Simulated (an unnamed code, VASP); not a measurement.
One calculation of BaO, two programs

```xyz
2
Lattice="0.0000 2.7171 2.7171 2.7171 0.0000 2.7171 2.7171 2.7171 0.0000" Properties=species:S:1:pos:R:3 pbc="T T T"
Ba    0.0000    0.0000    0.0000
O     2.7171    2.7171    2.7171
```

Alike in both runs: functional LDA; k mesh 8 × 8 × 8; occupations gaussian, width 0.02 eV; no spin polarisation.

The unnamed code relaxed the structure, and its values are those at the end. VASP's run is a single point on that final structure, the one shown.

|  | VASP | unnamed code |
| --- | --- | --- |
| version | VASP 6.6.1 | unnamed code |
| potentials or method | VASP PAW LDA potentials, release 64 (Ba_sv, O), cutoff 600 eV | scalar-relativistic, plane waves, PAW |
| valence electrons in the cell | 16 | 16 |

The unnamed code gave:

| Quantity | Value |
| --- | --- |
| gap on the k mesh at the Fermi level (eV) | 1.69 |
| least direct gap on the mesh (eV) | 1.69 |
| pressure (GPa) | 0.0 |

Estimate VASP's values.

gap on the k mesh at the Fermi level (eV): 1.60; least direct gap on the mesh (eV): 1.60; pressure (GPa): 2.2.

LDA's correlation is that of Perdew and Zunger in VASP and of Perdew and Wang (1992) in the unnamed code.

Neither program's run includes spin-orbit coupling.

How long it took:

- unnamed code: 3.4 s of wall time on 4 threads of an Intel Xeon Platinum 8259CL (Skylake/Cascade Lake), started by `dft run input.yaml --threads 4 --pin off --max-ram 10240MiB --backend cpu --events-out ev --progress --plain --runs-dir out`.

Each run was timed once on a shared host, so it is rough. The unnamed code's time covers its whole relaxation, of 8 steps. The unnamed code was a development build.
